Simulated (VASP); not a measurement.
Wanted: the native input for a VASP 6.6.1 run.

| Quantity | Value |
| --- | --- |
| Task | single point |
| Functional | PBE |
| Dispersion | D3(BJ) |
| Potentials or basis | VASP PAW PBE potentials, release 64 (S, Pt) |
| Cutoff | 400 eV |
| k mesh | 6 × 6 × 1 |
| Occupations | gaussian, width 0.04 eV |
| Spin | no spin polarisation |
| Dipole correction | yes |
| Further INCAR settings | ALGO = Normal; EDIFF = 1e-06; NBANDS = 43; NELMDL = -8 |

The structure of PtS2 (v_hb.a) lies in POSCAR:

```
PtS2
1.0
    0.0000000300      6.4130040843      0.0000000000
   -5.5538244666     -3.2065020162      0.0000000000
    0.0000000000      0.0000000000     20.6600000000
S Pt
6 3
Direct
    0.6666670000      0.6666670000      0.3705412409
    0.3316689888      1.0049231741      0.3705405871
    0.9934192854      0.3316579410      0.3705400095
    0.3289174690      0.3381267709      0.4820887491
    1.0026469613      0.6694283971      0.4820856210
    0.6601874791      0.9956992660      0.4820826521
    0.3305865531      0.6677502545      0.4248937110
   -0.0027475007      0.0010857204      0.4268463697
    0.6639148309      0.3344094655      0.4274680388
```

These files were run (other wordings do the same):

INCAR

```
SYSTEM = PtS2
PREC = Accurate
ENCUT = 400
EDIFF = 1E-6
ISMEAR = 0
SIGMA = 0.04
LREAL = .False.
LASPH = .True.
NELM = 120
ALGO = Normal
ISIF = 2
LWAVE = .False.
LCHARG = .False.
LDIPOL = .True.
IDIPOL = 3
DIPOL = 0.5 0.5 0.426
GGA = PE
IVDW = 12
NBANDS = 43
GGA_COMPAT = .False.
NELMDL = -8
```

KPOINTS

```
regular mesh
0
Gamma
  6 6 1
  0 0 0
```

Potentials or basis: VASP PAW PBE potentials, release 64 (S, Pt).

Run with:

```console
$ cat potpaw_PBE.64/S/POTCAR potpaw_PBE.64/Pt/POTCAR > POTCAR
$ mpirun -np 1 vasp_std > vasp.out
```

It gave:

```yaml
Largest_force: 0.144 eV/Å
Band_gap_on_the_k_mesh: 1.54 eV
Dispersion_energy_per_atom: -0.255 eV
```

Caveat: spin-orbit coupling is left out, which moves the levels of the heavy elements.

Wall time 14 min on 1 thread of Intel(R) Xeon(R) Platinum 8259CL CPU @ 2.50GHz (Skylake/Cascade Lake) (shared host), peak memory 0.72 GiB.
